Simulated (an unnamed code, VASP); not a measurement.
# One calculation of Rb2Si, two programs

```
Rb Si
1.0
     9.23946    0.00000    0.00000
     0.00000    9.23946    0.00000
     0.00000    0.00000    3.76330
Rb Si
4 2
Cartesian
  2.1285 2.1285 3.5504
  7.1109 7.1109 3.5504
  6.7482 2.4912 1.6687
  2.4912 6.7482 1.6687
  0.0000 0.0000 1.6689
  4.6197 4.6197 3.5506
```

Alike in both runs: functional PBE; k mesh 6 × 6 × 8; occupations gaussian, width 0.1 eV; no spin polarisation.

The unnamed code relaxed the structure, and its values are those at the end. VASP's run is a single point on that final structure, the one shown.

```csv
,VASP,unnamed code
version,VASP 6.6.1,unnamed code
potentials or method,"VASP PAW PBE potentials, release 64 (Rb_sv, Si)","scalar-relativistic, plane waves, PAW"
plane-wave cutoff (eV),500,420
valence electrons in the cell,44,44
```

```tsv
	VASP	unnamed code	unnamed code less VASP
gap on the k mesh at the Fermi level (eV)	none	none	-
pressure (GPa)	0.0	0.0	-0.01
```

A gap of «none» marks a metal or a gap that the smearing closes.

Time and hardware:

|  | unnamed code | VASP |
| --- | --- | --- |
| wall time | 7.3 min | not given |
| run on | 1 thread | 1 core |
| processor | Intel Xeon Platinum 8488C (Sapphire Rapids) | AMD EPYC 9755 |
| launch command | `dft run input.yaml --threads 1 --pin off --max-ram 2560MiB --backend cpu --events-out ev --progress --plain --runs-dir out` | `mpirun -np 1 vasp_std > vasp.out` |

Each run was timed once on a host shared with other jobs, which can slow it. The unnamed code's time covers its whole relaxation, of 11 steps. The unnamed code was a development build.
